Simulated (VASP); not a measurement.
HfSnO4, 12 atoms in the cell. The typed cell holds 12 atoms: a = 4.864 Å, b = 4.868 Å, c = 6.458 Å, α = 89.97°, β = 89.95°, γ = 90.47°. 

- Program: VASP 6.6.1
- Task: single point
- Functional: PBE
- Potentials or basis: VASP PAW PBE potentials, release 64 (Hf_pv, Sn_d, O)
- Cutoff: 520 eV
- k mesh: 4 × 4 × 2
- Occupations: gaussian, width 0.1 eV
- Spin: no spin polarisation
- Dipole correction: no
- Further INCAR settings: ALGO = Normal; EDIFF = 1e-06; NBANDS = 60

Potentials or basis: VASP PAW PBE potentials, release 64 (Hf_pv, Sn_d, O).

Run with:

```bash
$ cat potpaw_PBE.64/Hf_pv/POTCAR potpaw_PBE.64/Sn_d/POTCAR potpaw_PBE.64/O/POTCAR > POTCAR
$ mpirun -np 1 vasp_std > vasp.out
```

Hardware: 1 thread of Intel(R) Xeon(R) 6975P-C (Granite Rapids) (shared host).

Question: Estimate the wall time of this run.

Answer: It took 120 s on 1 thread of Intel(R) Xeon(R) 6975P-C (Granite Rapids), on a shared host, peak memory 0.32 GiB. Counts: scf iterations 16, k points 20.
